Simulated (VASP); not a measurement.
# H4C16Cl3 in VASP: further runs

The runs below take H4C16Cl3 through single point, with PBEsol.

Everything below comes from runs of VASP 6.6.1. Logs are shortened: lines on timing, memory, paths and dates and some standing lists are left out, and cuts for length are marked.

## Step 1: The cell of the first run

The cell holds a slab with vacuum, 23 atoms: a = 5.049 Å, b = 5.049 Å, c = 18.486 Å, α = 90.00°, β = 90.00°, γ = 60.00°.

## Step 2: Single point, PBEsol

Input file INCAR:

```
SYSTEM = H4C16Cl3
ALGO = Normal ; EDIFF = 1E-6
ENCUT = 520 ; GGA = PS
GGA_COMPAT = .False. ; ISIF = 2
ISMEAR = -1 ; LASPH = .True.
LCHARG = .True. ; LELF = .True.
LREAL = .False. ; LVHAR = .True.
LWAVE = .False. ; NBANDS = 62
NELM = 120 ; NELMDL = -8
PREC = Accurate ; SIGMA = 0.05
```

Input file KPOINTS:

```
k-points
0
Gamma
  3 3 1
  0 0 0
```

Input file POSCAR:

```
H4C16Cl3
1.0
    5.0487420986      0.0000000000      0.0000000000
    2.5243710493      4.3723389146      0.0000000000
    0.0000000000      0.0000000000     18.4864260000
H C Cl
4 16 3
Direct
    0.1666666667      0.1666666667      0.0540937000
    0.6666666667      0.1666666667      0.0540937000
    0.1666666667      0.6666666667      0.0540937000
    0.6666666667      0.6666666667      0.0540937000
    0.1666666667      0.1666666667      0.1135969000
    0.6666666667      0.1666666667      0.1135969000
    0.1666666667      0.6666666667      0.1135969000
    0.6666666667      0.6666666667      0.1135969000
   -0.1666666667      0.3333333333      0.1414706000
    0.3333333333      0.3333333333      0.1414706000
   -0.1666666667      0.8333333333      0.1414706000
    0.3333333333      0.8333333333      0.1414706000
   -0.1634809798      0.3269619596      0.2258100473
    0.3333333333      0.3333333333      0.2256414459
   -0.1634809798      0.8365190202      0.2258100473
    0.3269619596      0.8365190202      0.2258100473
    0.0000000000      0.0000000000      0.2502894175
    0.5009028677     -0.0018057354      0.2511169659
   -0.0018057354      0.5009028677      0.2511169659
    0.5009028677      0.5009028677      0.2511169659
    0.4999417106      0.0001165789      0.3481671248
    0.0001165789      0.4999417106      0.3481671248
    0.4999417106      0.4999417106      0.3481671248
```

Potentials or basis: VASP PAW PBE potentials, release 64 (H, C, Cl).

Started as:

```
cat potpaw_PBE.64/H/POTCAR potpaw_PBE.64/C/POTCAR potpaw_PBE.64/Cl/POTCAR > POTCAR
mpirun -np 1 vasp_std > vasp.out
```

OUTCAR:

```text
SYSTEM = H4C16Cl3
   EDIFF = 1E-6
   ENCUT = 520
   GGA = PS
   ISIF = 2
   ISMEAR = -1
   LASPH = .True.
   LREAL = .False.
   NELM = 120
   NELMDL = -8
   PREC = Accurate

 ion  position               nearest neighbor table
   1  0.167  0.167  0.054-   5 1.10
   2  0.667  0.167  0.054-   6 1.10
   3  0.167  0.667  0.054-   7 1.10
   4  0.667  0.667  0.054-   8 1.10
   5  0.167  0.167  0.114-   1 1.10  10 1.55   9 1.55  12 1.55
   6  0.667  0.167  0.114-   2 1.10   9 1.55  10 1.55  11 1.55
   7  0.167  0.667  0.114-   3 1.10  12 1.55  11 1.55  10 1.55
   8  0.667  0.667  0.114-   4 1.10  11 1.55  12 1.55   9 1.55
   9  0.833  0.333  0.141-   6 1.55   5 1.55   8 1.55  13 1.56
  10  0.333  0.333  0.141-   5 1.55   6 1.55   7 1.55  14 1.56
  11  0.833  0.833  0.141-   8 1.55   7 1.55   6 1.55  15 1.56
  12  0.333  0.833  0.141-   7 1.55   8 1.55   5 1.55  16 1.56
  13  0.837  0.327  0.226-  17 1.50  19 1.54  20 1.54   9 1.56
  14  0.333  0.333  0.226-  19 1.54  18 1.54  20 1.54  10 1.56
  15  0.837  0.837  0.226-  17 1.50  18 1.54  19 1.54  11 1.56
  16  0.327  0.837  0.226-  17 1.50  18 1.54  20 1.54  12 1.56
  17  0.000  0.000  0.250-  15 1.50  16 1.50  13 1.50
  18  0.501  0.998  0.251-  14 1.54  15 1.54  16 1.54  21 1.79
  19  0.998  0.501  0.251-  14 1.54  13 1.54  15 1.54  22 1.79
  20  0.501  0.501  0.251-  14 1.54  13 1.54  16 1.54  23 1.79
  21  0.500  0.000  0.348-  18 1.79  22 2.52  23 2.52  22 2.53  23 2.53
  22  0.000  0.500  0.348-  19 1.79  23 2.52  21 2.52  23 2.53  21 2.53
  23  0.500  0.500  0.348-  20 1.79  22 2.52  21 2.52  22 2.53  21 2.53

  LATTYP: Found a hexagonal cell.
 ALAT       =     5.0487420986
 C/A-ratio  =     3.6615904791

  Lattice vectors:

 A1 = (  -2.5243710493,  -4.3723389146,   0.0000000000)
 A2 = (   5.0487420986,   0.0000000000,   0.0000000000)
 A3 = (   0.0000000000,   0.0000000000,  18.4864260000)

Analysis of symmetry for initial positions (statically):
=====================================================================
 Subroutine PRICEL returns:
 Original cell was already a primitive cell.

 Routine SETGRP: Setting up the symmetry group for a
 hexagonal supercell.

 Subroutine GETGRP returns: Found  6 space group operations
 (whereof  6 operations were pure point group operations)
 out of a pool of 24 trial point group operations.

The static configuration has the point symmetry C_3v.

Analysis of symmetry for dynamics (positions and initial velocities):
=====================================================================
 Subroutine PRICEL returns:
 Original cell was already a primitive cell.

 Routine SETGRP: Setting up the symmetry group for a
 hexagonal supercell.

 Subroutine GETGRP returns: Found  6 space group operations
 (whereof  6 operations were pure point group operations)
 out of a pool of 24 trial point group operations.

The dynamic configuration has the point symmetry C_3v.

 Subroutine INISYM returns: Found  6 space group operations
 (whereof  6 operations are pure point group operations),
 and found     1 'primitive' translations

----------------------------------------------------------------------------------------

                                     Primitive cell

  volume of cell :     408.0844

  direct lattice vectors                    reciprocal lattice vectors
     5.048742099  0.000000000  0.000000000     0.198069139 -0.114355271  0.000000000
     2.524371049  4.372338915  0.000000000     0.000000000  0.228710541  0.000000000
     0.000000000  0.000000000 18.486426000     0.000000000  0.000000000  0.054093744

  length of vectors
     5.048742099  5.048742099 18.486426000     0.228710541  0.228710541  0.054093744

  position of ions in fractional coordinates (direct lattice)
     0.166666667  0.166666667  0.054093700
     0.666666667  0.166666667  0.054093700
     0.166666667  0.666666667  0.054093700
     0.666666667  0.666666667  0.054093700
     0.166666667  0.166666667  0.113596900
     0.666666667  0.166666667  0.113596900
[... 15 lines left out ...]
     0.000116579  0.499941711  0.348167125
     0.499941711  0.499941711  0.348167125

  ion indices of the primitive-cell ions
   primitive index   ion index
                 1           1
                 2           2
                 3           3
                 4           4
                 5           5
                 6           6
[... 15 lines left out ...]
                22          22
                23          23

----------------------------------------------------------------------------------------

 KPOINTS: k-points

Automatic generation of k-mesh.
 Grid dimensions read from file:
 generate k-points for:    3    3    1

 Generating k-lattice:

  Cartesian coordinates                     Fractional coordinates (reciprocal lattice)
     0.066023046 -0.038118424  0.000000000     0.333333333  0.000000000  0.000000000
     0.000000000  0.076236847  0.000000000     0.000000000  0.333333333  0.000000000
     0.000000000  0.000000000  0.054093744     0.000000000  0.000000000  1.000000000

  Length of vectors
     0.076236847  0.076236847  0.054093744

  Shift w.r.t. Gamma in fractional coordinates (k-lattice)
     0.000000000  0.000000000  0.000000000

 Subroutine IBZKPT returns following result:
 ===========================================

 Found      3 irreducible k-points:

 Following reciprocal coordinates:
            Coordinates               Weight
  0.000000  0.000000  0.000000      1.000000
  0.333333 -0.000000  0.000000      6.000000
 -0.333333  0.333333  0.000000      2.000000
   k-points           NKPTS =      3   k-points in BZ     NKDIM =      3   number of bands    NBANDS=     62
   number of dos      NEDOS =    301   number of ions     NIONS =     23
   total plane-waves  NPLWV = 224000
   dimension x,y,z NGX =    40 NGY =   40 NGZ =  140
   dimension x,y,z NGXF=    80 NGYF=   80 NGZF=  280
   ions per type =               4  16   3
   NGX,Y,Z   is equivalent  to a cutoff of  13.17, 13.17, 12.59 a.u.
   NGXF,Y,Z  is equivalent  to a cutoff of  26.34, 26.34, 25.18 a.u.
 SYSTEM =  H4C16Cl3
   PREC   = accura    normal or accurate (medium, high low for compatibility)
   ISTART =      0    job   : 0-new  1-cont  2-samecut
   ICHARG =      2    charge: 1-file 2-atom 10-const
   ISPIN  =      1    spin polarized calculation?
   LNONCOLLINEAR =      F non collinear calculations
   LSORBIT =      F    spin-orbit coupling
   LASPH  =      T    aspherical Exc in radial PAW
   ENCUT  =  520.0 eV  38.22 Ry    6.18 a.u.   9.39  9.39 34.37*2*pi/ulx,y,z
   NELM   =    120;   NELMIN=  2; NELMDL= -8     # of ELM steps
   EDIFF  = 0.1E-05   stopping-criterion for ELM
   LREAL  =      F    real-space projection
   EDIFFG = 0.1E-04   stopping-criterion for IOM
   NSW    =      0    number of steps for IOM
   IBRION =     -1    ionic relax: 0-MD 1-quasi-New 2-CG
   NFREE  =      0    steps in history (QN), initial steepest desc. (CG)
   ISIF   =      2    stress and relaxation
   ISYM   =      2    0-nonsym 1-usesym 2-fastsym
   POTIM  = 0.5000    time-step for ionic-motion
   TEBEG  =    0.0;   TEEND  =   0.0 temperature during run
   PSTRESS=    0.0 pullay stress
   NELECT =      89.0000    total number of electrons
   NUPDOWN=      -1.0000    fix difference up-down
   EMIN   =  10.00;   EMAX   =-10.00  energy-range for DOS
   EFERMI =   0.00;   METHOD = LEGACY
   ISMEAR =    -1;   SIGMA  =   0.05  broadening in eV -4-tet -1-fermi 0-gaus
   EFERMI_NEDOS =   21; number of points for ismear=-14 and -15
   IALGO  =     38    algorithm
   IMIX   =      4    mixing-type and parameters
     AMIX     =   0.40;   BMIX     =  1.00
     AMIX_MAG =   1.60;   BMIX_MAG =  1.00
  volume/ion in A,a.u.               =      17.74       119.73
  Fermi-wavevector in a.u.,A,eV,Ry     =   0.985420  1.862174 13.211981  0.971053
  Thomas-Fermi vector in A             =   2.116726
   LORBIT       =      0    0 simple, 1 ext, 2 COOP (PROOUT), +10 PAW based schemes
   GGA     = PS    functional components
   LHFCALC =     F    Hartree Fock is set to
   AEXX    =    0.0000 exact exchange contribution
   IVDW    =     0    specifies the selected vdW correction
   LEPSILON=     F    determine dielectric tensor
   LRPA    =     F    only Hartree local field effects (RPA)
 non-spin polarized calculation
  energy-cutoff  :      520.00
  volume of cell :      408.08
 maximum number of plane-waves:     11049
 NGX is ok and might be reduce to    40
   NGX = 19   NGY = 19   NGZ = 69

 number of electron      88.9999999 magnetization

 Free energy of the ion-electron system (eV)
  ---------------------------------------------------
  ext. energy  EPLUGINS =         0.00000000
  ---------------------------------------------------
  free energy    TOTEN  =      -167.63655047 eV

  energy without entropy =     -167.58349817  energy(sigma->0) =     -167.61002432

 E-fermi :   1.7557     XC(G=0):  -5.3219

 val. band max:        1.6877227174   @ k =   0.3333  -0.0000   0.0000
 cond. band min:       1.7923103302   @ k =  -0.3333   0.3333   0.0000
 fundamental gap:      0.1045876128
 Fermi energy:         1.7556654606

 k-point     1 :       0.0000    0.0000    0.0000
  band No.  band energies     occupation
      1     -20.4136      2.00000
      2     -18.6225      2.00000
      3     -16.2567      2.00000
      4     -16.0016      2.00000
      5     -16.0016      2.00000
      6     -14.9009      2.00000
[... 48 lines left out ...]
     55       6.0031      0.00000
     56       6.3668      0.00000

 k-point     2 :       0.3333   -0.0000    0.0000
  band No.  band energies     occupation
      1     -19.7772      2.00000
      2     -18.1481      2.00000
      3     -17.7164      2.00000
      4     -16.3962      2.00000
      5     -16.3222      2.00000
      6     -15.7122      2.00000
[... 48 lines left out ...]
     55       6.7163      0.00000
     56       6.9689      0.00000

 k-point     3 :      -0.3333    0.3333    0.0000
  band No.  band energies     occupation
      1     -18.7688      2.00000
      2     -18.6288      2.00000
      3     -18.0116      2.00000
      4     -17.0395      2.00000
      5     -16.9472      2.00000
      6     -16.0632      2.00000
[... 48 lines left out ...]
     55       7.1617      0.00000
     56       7.2582      0.00000
 [bands above 56 left out]

------------------------ aborting loop because EDIFF is reached ----------------------------------------

  FORCE on cell =-STRESS in cart. coord.  units (eV):
  Direction    XX          YY          ZZ          XY          YZ          ZX
  --------------------------------------------------------------------------------------
  -------------------------------------------------------------------------------------
  Total       14.8145854     14.8145854     -0.9647169      0.0000000      0.0000000     -0.0000000
  in kB       58.1634451     58.1634451     -3.7875687      0.0000000      0.0000000     -0.0000000
  external PRESSURE =      37.5131071 kB  Pullay stress =       0.0000000 kB

 VOLUME and BASIS-vectors are now :
 -----------------------------------------------------------------------------
  energy-cutoff  :      520.00
  volume of cell :      408.08
      direct lattice vectors                 reciprocal lattice vectors
     5.048742099  0.000000000  0.000000000     0.198069139 -0.114355271  0.000000000
     2.524371049  4.372338915  0.000000000     0.000000000  0.228710541  0.000000000
     0.000000000  0.000000000 18.486426000     0.000000000  0.000000000  0.054093744

 POSITION                                       TOTAL-FORCE (eV/Angst)
 -----------------------------------------------------------------------------------
      1.26219      0.72872      1.00000         0.022515      0.012999     -0.303013
      3.78656      0.72872      1.00000        -0.022515      0.012999     -0.303013
      2.52437      2.91489      1.00000        -0.000000     -0.025998     -0.303013
      5.04874      2.91489      1.00000         0.000000     -0.000000     -0.476200
      1.26219      0.72872      2.10000        -0.084012     -0.048505      1.479560
      3.78656      0.72872      2.10000         0.084012     -0.048505      1.479560
[... 15 lines left out ...]
      1.26263      2.18591      6.43637        -0.003615      0.002087     -0.089326
      3.78612      2.18591      6.43637         0.003615      0.002087     -0.089326
 -----------------------------------------------------------------------------------
    total drift:                               -0.000001     -0.000001      0.000898

  FREE ENERGIE OF THE ION-ELECTRON SYSTEM (eV)
  ---------------------------------------------------
  free  energy   TOTEN  =      -167.6365504732 eV

  energy  without entropy=     -167.5834981696  energy(sigma->0) =     -167.61002432
```

It took 7.7 min on 1 thread of Intel Xeon 8259CL, shared host; peak memory 0.52 GiB.

What came out:

```
Free energy            : -167.6366 eV
Largest force          : 1.483 eV/Å
Band gap on the k mesh : zero (an odd number of electrons rules out a gap without spin polarisation)
```

Forces on the atoms (eV/Å):
```
H    0.023  0.013 -0.303
H   -0.023  0.013 -0.303
H    0.000 -0.026 -0.303
H    0.000  0.000 -0.476
C   -0.084 -0.049  1.480
C    0.084 -0.049  1.480
C    0.000  0.097  1.480
C    0.000  0.000  1.097
C    0.000  0.367 -1.118
C    0.000  0.000 -0.972
C   -0.318 -0.183 -1.118
C    0.318 -0.183 -1.118
C    0.000  0.020  0.003
C    0.000  0.000 -0.005
C   -0.018 -0.010  0.003
C    0.018 -0.010  0.003
C    0.000  0.000  0.030
C    0.000 -0.004  0.137
C   -0.003  0.002  0.137
C    0.003  0.002  0.137
Cl   0.000 -0.004 -0.089
Cl  -0.004  0.002 -0.089
Cl   0.004  0.002 -0.089
```

Caveat: the k points lie up to 0.48 Å⁻¹ apart, too coarse for converged energies and pressures of a metal; there is no dipole correction, which matters where the two faces differ; the PAW data sets were made with another functional, which shifts forces and pressure a little; an odd number of electrons without spin polarisation forces a metal; a magnetic or distorted state may lie lower.

## Step 3: Single point, PBEsol

Input file INCAR:

```
  PREC = Accurate
  ENCUT = 520
  EDIFF = 1E-6
  ISMEAR = -1
  SIGMA = 0.05
  LREAL = False
  LASPH = True
  NELM = 120
  ALGO = Normal
  ISIF = 2
  LWAVE = False
  LCHARG = True
  GGA = PS
  LELF = True
  LVHAR = True
  NBANDS = 62
  GGA_COMPAT = False
  NELMDL = -8
```

Input file KPOINTS:

```
regular mesh
0
Gamma
  3 3 1
```

Input file POSCAR:

```
H4C16Cl3
1.0
    5.0487420000      0.0000000000      0.0000000000
    2.5243710000      4.3723390000      0.0000000000
    0.0000000000      0.0000000000     18.4864260000
H C Cl
4 16 3
Direct
    0.1666721879      0.1666613682      0.0540937442
    0.6666779319      0.1666613682      0.0540937442
    0.1666715721      0.6666683439      0.0540937442
    0.6666575092      0.6666683439      0.0540937442
    0.1666721879      0.1666613682      0.1135968629
    0.6666779319      0.1666613682      0.1135968629
    0.1666715721      0.6666683439      0.1135968629
    0.6666575092      0.6666683439      0.1135968629
   -0.1666613682      0.3333227364      0.1414713693
    0.3333443758      0.3333227364      0.1414713693
   -0.1666619840      0.8333297121      0.1414713693
    0.3333437600      0.8333297121      0.1414713693
   -0.1669090334      0.3170614172      0.2252517604
    0.3260568102      0.3275363598      0.2246513198
   -0.1698448711      0.8293958908      0.2260361197
    0.3194286484      0.8271316565      0.2228121325
   -0.0040575576     -0.0077304161      0.2491449672
    0.4931720521     -0.0115270111      0.2484038829
   -0.0054390124      0.4873135409      0.2484633861
    0.4921802538      0.4969193834      0.2496209922
    0.5005407350      0.0076846740      0.3438306572
   -0.0006950323      0.5134780263      0.3461512788
    0.4970174937      0.5098643998      0.3443553665
```

Potentials or basis: VASP PAW PBE potentials, release 64 (H, C, Cl).

Started as:

```
cat potpaw_PBE.64/H/POTCAR potpaw_PBE.64/C/POTCAR potpaw_PBE.64/Cl/POTCAR > POTCAR
mpirun -np 1 vasp_std > vasp.out
```

Run time: 12 min. Hardware: 1 thread of Intel Xeon 8259CL, shared host; peak memory 0.56 GiB.

Results (log left out):

```yaml
Free_energy: -167.3722 eV
Largest_force: 2.156 eV/Å
Band_gap_on_the_k_mesh: zero (an odd number of electrons rules out a gap without spin polarisation)
```

Forces on the atoms (eV/Å):
```
H   -0.002 -0.012 -0.299
H   -0.054  0.000 -0.306
H   -0.038 -0.047 -0.308
H   -0.039 -0.024 -0.460
C   -0.098 -0.015  1.266
C    0.072 -0.069  1.397
C   -0.079  0.073  1.186
C    0.039 -0.022  1.030
C   -0.261  0.056 -1.456
C   -0.270 -0.088 -1.392
C   -0.517 -0.321 -1.175
C   -0.144 -0.405 -2.113
C   -0.206  0.477 -0.240
C    0.423 -0.365 -0.491
C    0.163 -0.215 -1.394
C    0.769  0.552  1.122
C   -0.370 -0.197  0.262
C    0.617  0.425  0.634
C    0.336  1.303  1.120
C    0.261 -0.590  0.121
Cl  -0.446  0.069  0.586
Cl  -0.290 -0.516  0.297
Cl   0.134 -0.071  0.614
```

Levels at points of the mesh, in eV from the Fermi level:
```tsv
k point	band 42	band 43	band 44	band 45	band 46	band 47	band 48	band 49
(0.00, 0.00, 0.00)	-0.88	-0.82	0.12	0.18	1.04	1.94	2.78	2.96
```

Caveat: the k points lie up to 0.48 Å⁻¹ apart, too coarse for converged energies and pressures of a metal; there is no dipole correction, which matters where the two faces differ; the PAW data sets were made with another functional, which shifts forces and pressure a little; an odd number of electrons without spin polarisation forces a metal; a magnetic or distorted state may lie lower.

The gap in the log of VASP goes by the Fermi energy; the results here count the filled bands.